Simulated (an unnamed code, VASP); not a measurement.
Two plane-wave programs on SnSe2

Contents of INCAR:

```
SYSTEM = SnSe2
ALGO = Normal ; EDIFF = 1E-6
ENCUT = 520 ; GGA = PE
ISIF = 2 ; ISMEAR = 0
LASPH = .TRUE. ; LCHARG = .FALSE.
LREAL = .FALSE. ; LWAVE = .FALSE.
NBANDS = 20 ; NELM = 80
PREC = Accurate ; SIGMA = 0.05
```

Contents of KPOINTS:

```
k-points
0
G
  12 12 6
  0 0 0
```

File POSCAR:

```
SnSe2
1.0
    3.8681637633      0.0000000000      0.0000000000
   -1.9340818816      3.3499280850      0.0000000000
    0.0000000000      0.0000000000      6.3211100000
Sn Se
1 2
Direct
    0.0000000000      0.0000000000      0.0000000000
    0.3333333333      0.6666666667      0.2500000000
    0.6666666667      0.3333333333      0.7500000000
```

Input for the unnamed code:

```yaml
crystal:
  lattice:
    - [3.8681637633, 0.0, 0.0]
    - [-1.9340818816, 3.349928085, 0.0]
    - [0.0, 0.0, 6.32111]
  atoms:
    - { symbol: Sn, position: [0.0, 0.0, 0.0] }
    - { symbol: Se, position: [0.3333333333, 0.6666666667, 0.25] }
    - { symbol: Se, position: [0.6666666667, 0.3333333333, 0.75] }
basis:
  ecutwfc: 420
kpoints:
  mp_grid: { grid: [12, 12, 6] }
hamiltonian:
  xc: pbe
scf:
  occupations: { method: gaussian, width: 0.05 }
output:
  forces: true
  stress: true
  eigenvalues: true
```

Change from the starting cell: strain +0.015 along x and y, +0.030 along z, atoms carried along.

Alike in both runs: task single point; functional PBE; k mesh 12 × 12 × 6; occupations gaussian, width 0.05 eV; no spin polarisation.

|  | VASP | unnamed code |
| --- | --- | --- |
| version | VASP 6.6.1 | unnamed code |
| potentials or method | VASP PAW PBE potentials, release 64 (Sn_d, Se) | scalar-relativistic, plane waves, PAW |
| plane-wave cutoff (eV) | 520 | 420 |
| valence electrons in the cell | 26 | 46 |

```tsv
	VASP	unnamed code	unnamed code less VASP
gap on the k mesh at the Fermi level (eV)	0.67	0.68	+0.004
least direct gap on the mesh (eV)	1.02	1.03	+0.010
pressure (GPa)	1.1	1.1	-0.06
traceless stress, the component that is largest in VASP (GPa)	0.43	0.42	-0.007
rms of the force components (eV/Å)	0.055	0.049	-0.0061
```

Atom by atom the forces differ by 0.006 eV/Å (rms over components). VASP's potentials hold 26 valence electrons a cell and the unnamed code's 46, so a difference there can come from the potentials and not from the codes.

Run times:

|  | unnamed code | VASP |
| --- | --- | --- |
| wall time | 8.9 s | not given |
| run on | 1 thread | 1 core |
| processor | Arm Neoverse V2 | Intel Xeon Platinum 8488C (Sapphire Rapids) |
| launch command | `dft run input.yaml --threads 1 --pin off --max-ram 2560MiB --backend cpu --events-out ev --progress --plain --runs-dir out` | `mpirun -np 1 vasp_std > vasp.out` |

Each time is that of a single run on a shared host, so it is rough. A run may also have computed things that aren't shown. The unnamed code was a development build. These times show the scale of the cost.
